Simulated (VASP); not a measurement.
# CdInS2 (C2) in VASP: single point with PBE

Aim: the single point of CdInS2 with PBE.

Program: VASP 6.6.1. These are calculated values, not measurements. Logs are shortened: lines on timing, memory, paths and dates and some standing lists are left out, and cuts for length are marked.

### 1 The cell of the first run

It takes space group C2 (No. 5, monoclinic). The conventional cell has a = 6.702 Å, b = 3.869 Å, c = 6.811 Å, α = 90.00°, β = 90.00°, γ = 90.00°. Cd (site symmetry 2) has 6 S at 2.54 to 3.06 Å and 2 In at 3.43 Å within 3.5 Å. In (site symmetry 2) has 6 S at 2.83 Å and 2 Cd at 3.43 Å within 3.7 Å. Within 3.4 Å of S (site symmetry 1) lie 3 Cd at 2.54 to 3.06 Å and 3 In at 2.83 Å.

### 2 Single point, PBE (one atom moved)

Input file INCAR:

```
  PREC = Accurate
  ENCUT = 520
  EDIFF = 1E-6
  ISMEAR = 0
  SIGMA = 0.1
  LREAL = False
  LASPH = True
  NELM = 100
  ALGO = Fast
  ISIF = 2
  LWAVE = False
  LCHARG = False
  GGA = PE
  NBANDS = 26
```

Input file KPOINTS:

```
Automatic mesh
0
Gamma
  12 12 6
```

Input file POSCAR:

```
CdInS2
1.0
    3.8694961422      0.0000000000      0.0000000000
   -1.9347480711      3.3510819590      0.0000000000
    0.0000000000      0.0000000000      6.8105290000
Cd In S
1 1 2
Direct
    0.0969118423      0.0000000000      0.0000000000
    0.0000000000      0.0000000000      0.5000000000
    0.6666666700      0.3333333300      0.7550490000
    0.3333333300      0.6666666700      0.2449510000
```

Potentials or basis: VASP PAW PBE potentials, release 64 (Cd, In_d, S).

Run with:

```sh
cat potpaw_PBE.64/Cd/POTCAR potpaw_PBE.64/In_d/POTCAR potpaw_PBE.64/S/POTCAR > POTCAR
mpirun -np 1 vasp_std > vasp.out
```

OUTCAR:

```text
PREC = Accurate
   ENCUT = 520
   EDIFF = 1E-6
   ISMEAR = 0
   LREAL = False
   LASPH = True
   NELM = 100
   ISIF = 2
   GGA = PE

 ion  position               nearest neighbor table
   1  0.097  0.000  0.000-   4 2.54   3 2.54   3 2.81   4 2.81   3 3.06   4 3.06   2 3.43   2 3.43

   2  0.000  0.000  0.500-   3 2.83   4 2.83   3 2.83   4 2.83   3 2.83   4 2.83   1 3.43   1 3.43

   3  0.667  0.333  0.755-   1 2.54   1 2.81   2 2.83   2 2.83   2 2.83   1 3.06
   4  0.333  0.667  0.245-   1 2.54   1 2.81   2 2.83   2 2.83   2 2.83   1 3.06

  LATTYP: Found a hexagonal cell.
 ALAT       =     3.8694961422
 C/A-ratio  =     1.7600557669

  Lattice vectors:

 A1 = (   3.8694961422,   0.0000000000,   0.0000000000)
 A2 = (  -1.9347480711,   3.3510819590,   0.0000000000)
 A3 = (   0.0000000000,   0.0000000000,   6.8105290000)

Analysis of symmetry for initial positions (statically):
=====================================================================
 Subroutine PRICEL returns:
 Original cell was already a primitive cell.

 Routine SETGRP: Setting up the symmetry group for a
 hexagonal supercell.

 Subroutine GETGRP returns: Found  2 space group operations
 (whereof  2 operations were pure point group operations)
 out of a pool of 24 trial point group operations.

The static configuration has the point symmetry C_2 .

Analysis of symmetry for dynamics (positions and initial velocities):
=====================================================================
 Subroutine PRICEL returns:
 Original cell was already a primitive cell.

 Routine SETGRP: Setting up the symmetry group for a
 hexagonal supercell.

 Subroutine GETGRP returns: Found  2 space group operations
 (whereof  2 operations were pure point group operations)
 out of a pool of 24 trial point group operations.

The dynamic configuration has the point symmetry C_2 .

 Subroutine INISYM returns: Found  2 space group operations
 (whereof  2 operations are pure point group operations),
 and found     1 'primitive' translations

----------------------------------------------------------------------------------------

                                     Primitive cell

  volume of cell :      88.3121

  direct lattice vectors                    reciprocal lattice vectors
     3.869496142  0.000000000  0.000000000     0.258431580  0.149205542  0.000000000
    -1.934748071  3.351081959  0.000000000     0.000000000  0.298411084  0.000000000
[... 90 lines left out ...]
   LREAL  =      F    real-space projection
   EDIFFG = 0.1E-04   stopping-criterion for IOM
   NSW    =      0    number of steps for IOM
   IBRION =     -1    ionic relax: 0-MD 1-quasi-New 2-CG
   NFREE  =      0    steps in history (QN), initial steepest desc. (CG)
   ISIF   =      2    stress and relaxation
   ISYM   =      2    0-nonsym 1-usesym 2-fastsym
   POTIM  = 0.5000    time-step for ionic-motion
   TEBEG  =    0.0;   TEEND  =   0.0 temperature during run
   PSTRESS=    0.0 pullay stress
   NELECT =      37.0000    total number of electrons
   NUPDOWN=      -1.0000    fix difference up-down
   EMIN   =  10.00;   EMAX   =-10.00  energy-range for DOS
   EFERMI =   0.00;   METHOD = LEGACY
   ISMEAR =     0;   SIGMA  =   0.10  broadening in eV -4-tet -1-fermi 0-gaus
   EFERMI_NEDOS =   21; number of points for ismear=-14 and -15
   IALGO  =     68    algorithm
   IMIX   =      4    mixing-type and parameters
     AMIX     =   0.40;   BMIX     =  1.00
     AMIX_MAG =   1.60;   BMIX_MAG =  1.00
  volume/ion in A,a.u.               =      22.08       148.99
  Fermi-wavevector in a.u.,A,eV,Ry     =   1.224998  2.314910 20.417169  1.500620
  Thomas-Fermi vector in A             =   2.360052
   LORBIT       =      0    0 simple, 1 ext, 2 COOP (PROOUT), +10 PAW based schemes
   GGA     = PE    functional components
   LHFCALC =     F    Hartree Fock is set to
   AEXX    =    0.0000 exact exchange contribution
   IVDW    =     0    specifies the selected vdW correction
   LEPSILON=     F    determine dielectric tensor
   LRPA    =     F    only Hartree local field effects (RPA)
 non-spin polarized calculation
 RMM-DIIS sequential band-by-band and
 Gauss-broadening in eV      SIGMA  =   0.10
  energy-cutoff  :      520.00
  volume of cell :       88.31
 maximum number of plane-waves:      2403
 NGX is ok and might be reduce to    30
   NGX = 15   NGY = 15   NGZ = 25

 number of electron      37.0000007 magnetization

 Free energy of the ion-electron system (eV)
  ---------------------------------------------------
  ext. energy  EPLUGINS =         0.00000000
  ---------------------------------------------------
  free energy    TOTEN  =       -12.96731035 eV

  energy without entropy =      -12.95901827  energy(sigma->0) =      -12.96316431

 E-fermi :   5.2683     XC(G=0): -10.0576

 val. band max:        5.2674408849   @ k =   0.3333   0.0833   0.0000
 cond. band min:       5.2684124981   @ k =   0.0000   0.3333   0.5000
 fundamental gap:      0.0009716132
 Fermi energy:         5.2683114071

 k-point     1 :       0.0000    0.0000    0.0000
  band No.  band energies     occupation
      1      -9.4255      2.00000
      2      -9.4227      2.00000
      3      -9.4227      2.00000
      4      -9.3544      2.00000
      5      -9.3541      2.00000
      6      -8.7315      2.00000
[... 685 lines left out ...]
     25      11.4550      0.00000
     26      13.1764      0.00000

 [... further k-points ...]

------------------------ aborting loop because EDIFF is reached ----------------------------------------

  FORCE on cell =-STRESS in cart. coord.  units (eV):
  Direction    XX          YY          ZZ          XY          YZ          ZX
  --------------------------------------------------------------------------------------
  -------------------------------------------------------------------------------------
  Total        0.8238525      0.5243333      1.0605793      0.0000000     -0.7700271      0.0000000
  in kB       14.9465086      9.5125664     19.2412555      0.0000000    -13.9699961      0.0000000
  external PRESSURE =      14.5667768 kB  Pullay stress =       0.0000000 kB

 VOLUME and BASIS-vectors are now :
 -----------------------------------------------------------------------------
  energy-cutoff  :      520.00
  volume of cell :       88.31
      direct lattice vectors                 reciprocal lattice vectors
     3.869496142  0.000000000  0.000000000     0.258431580  0.149205542  0.000000000
    -1.934748071  3.351081959  0.000000000     0.000000000  0.298411084  0.000000000
     0.000000000  0.000000000  6.810529000     0.000000000  0.000000000  0.146831472

 POSITION                                       TOTAL-FORCE (eV/Angst)
 -----------------------------------------------------------------------------------
      0.37500      0.00000      0.00000        -0.687693      0.000000      0.000000
      0.00000      0.00000      3.40526        -0.087604      0.000000      0.000000
      1.93475      1.11703      5.14228         0.387648      0.223383     -0.245004
     -0.00000      2.23405      1.66825         0.387648     -0.223383      0.245004
 -----------------------------------------------------------------------------------
    total drift:                               -0.000227      0.000001     -0.000001

  FREE ENERGIE OF THE ION-ELECTRON SYSTEM (eV)
  ---------------------------------------------------
  free  energy   TOTEN  =       -12.9673103485 eV

  energy  without entropy=      -12.9590182664  energy(sigma->0) =      -12.96316431
```

stdout:

```text
POSCAR found type information on POSCAR CdInS
 POSCAR found :  3 types and       4 ions
 scaLAPACK will be used
 LDA part: xc-table for (Slater+PW92), standard interpolation
 POSCAR, INCAR and KPOINTS ok, starting setup
 FFT: planning ... GRIDC
 FFT: planning ... GRID_SOFT
 FFT: planning ... GRID
 WAVECAR not read
 entering main loop
```

Run time: 8 min. Hardware: 1 thread of Intel Xeon 6975P-C (Granite Rapids), shared host; peak memory 0.64 GiB.

What came out:

| Quantity | Value |
| --- | --- |
| Free energy | -12.9673 eV |
| Pressure | 1.5 GPa |
| Largest force | 0.688 eV/Å |
| Band gap on the k mesh | zero (an odd number of electrons rules out a gap without spin polarisation) |

Forces in eV/Å, atoms in the order of the input:
```
Cd  -0.688  0.000  0.000
In  -0.088  0.000  0.000
S    0.388  0.223 -0.245
S    0.388 -0.223  0.245
```

Stress tensor (GPa, compression positive):
```
 1.49  0.00  0.00
 0.00  0.95 -1.40
 0.00 -1.40  1.92
```

Caveat: the cell differs from its parent crystal (one atom moved); spin-orbit coupling is left out, which moves the levels of the heavy elements.
